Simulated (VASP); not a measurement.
Here is a VASP 6.6.1 calculation.

INCAR

```
PREC = Accurate ; ENCUT = 520
EDIFF = 1E-7 ; ISMEAR = 0
SIGMA = 0.1 ; LREAL = F
LASPH = T ; NELM = 100
ALGO = Normal ; ISIF = 2
LWAVE = F ; LCHARG = T
GGA = PS ; LELF = T
LVHAR = T ; NBANDS = 32
```

File KPOINTS:

```
regular mesh
0
Gamma
  4 4 4
```

File POSCAR:

```
VN2
1.0
   -2.1920233894      2.1991763020      2.4806609728
    2.1557280436     -2.2182887917      2.4658272371
    2.1603039889      2.1865693912     -2.4971605363
V N
2 4
Direct
    0.2165747823      0.2259589149     -0.0436031230
    0.7353071408      0.7427617919     -0.0219732830
    0.1090856213      0.6117064723      0.7149910223
    0.6278490866      0.8840616273      0.4931152238
    0.8668584183      0.3589550303      0.2489834125
    0.3663228169      0.1069604857      0.4991519374
```

Potentials or basis: VASP PAW PBE potentials, release 64 (V_sv, N).

Run with:

```bash
$ cat potpaw_PBE.64/V_sv/POTCAR potpaw_PBE.64/N/POTCAR > POTCAR
$ mpirun -np 1 vasp_std > vasp.out
```

Question: What does it give for the pressure?

Answer: -14.1 GPa.

Question: What does it give for the largest force?

Answer: 2.882 eV/Å.

Forces in eV/Å, atoms in the order of the input:
```
V    1.432  1.906  0.265
V   -0.409  0.834 -0.097
N   -0.734 -0.791 -0.548
N    0.747 -2.322 -1.535
N    0.824  0.050  0.697
N   -1.861  0.323  1.219
```

Caveat: the k points lie up to 0.49 Å⁻¹ apart; the PAW data sets were made with another functional, which shifts forces and pressure a little; the run has no spin polarisation.

The PBEsol single point behind this (6 atoms in its input) took 48 s (wall time) on one MPI rank of AMD EPYC 9R45 (Zen 5). The host was shared, so the time is rough.
